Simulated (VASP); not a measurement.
Write the native input for VASP 6.6.1 that does the following.

```yaml
Task: relaxation of cell and atoms
Functional: PBE
Potentials_or_basis: VASP PAW PBE potentials, release 64 (Al, In_d, As)
Cutoff: 600 eV
k_mesh: 6 × 6 × 6
Occupations: gaussian, width 0.1 eV
Spin: no spin polarisation
Dipole_correction: no
Further_INCAR_settings: ALGO = Normal; EDIFF = 1e-07; IBRION = 2; EDIFFG = -0.01; NSW = 100; ISIF = 3
```

The structure of AlIn3As4 lies in POSCAR:

```
AlIn3As4
1.0
    6.0641743000      0.0000000000      0.0000000000
    0.0000000000      6.0641743000      0.0000000000
    0.0000000000      0.0000000000      6.0641743000
Al In As
1 3 4
Direct
    0.5000000000      0.5000000000      0.5000000000
    0.0000000000      0.0000000000      0.5000000000
    0.0000000000      0.5000000000      0.0000000000
    0.5000000000      0.0000000000      0.0000000000
    0.2610400000      0.2610400000      0.2610400000
    0.2610400000      0.7389600000      0.7389600000
    0.7389600000      0.2610400000      0.7389600000
    0.7389600000      0.7389600000      0.2610400000
```

One way to write it, as run:

INCAR

```
PREC = Accurate ; ENCUT = 600
EDIFF = 1E-7 ; ISMEAR = 0
SIGMA = 0.1 ; LREAL = F
LASPH = T ; NELM = 100
ALGO = Normal ; ISIF = 3
LWAVE = F ; LCHARG = F
GGA = PE ; IBRION = 2
NSW = 100 ; EDIFFG = -0.01
```

KPOINTS

```
regular mesh
0
Gamma
  6 6 6
```

Potentials or basis: VASP PAW PBE potentials, release 64 (Al, In_d, As).

The run is started by

```console
$ cat potpaw_PBE.64/Al/POTCAR potpaw_PBE.64/In_d/POTCAR potpaw_PBE.64/As/POTCAR > POTCAR
$ mpirun -np 1 vasp_std > vasp.out
```

Results of the run:

- Relaxed volume: 27.97 Å³/atom
- Relaxed cell: a = 6.071 Å, b = 6.071 Å, c = 6.071 Å, α = 90.00°, β = 90.00°, γ = 90.00°
- Space group after relaxing (to 0.1 Å): P-43m (No. 215)
- Energy gained by relaxing: 0.0 meV/atom
- Ionic steps: 2
- Pressure after relaxing: 0.0 GPa
- Band gap on the k mesh: 0.01 eV

Caveat: semilocal functionals underestimate gaps, and a narrow one can read as zero; spin-orbit coupling is left out, which moves the levels of the heavy elements.

Wall time 3.2 min on 1 thread of AMD EPYC 9R45 96-Core Processor (Zen 5) (shared host), peak memory 0.42 GiB.
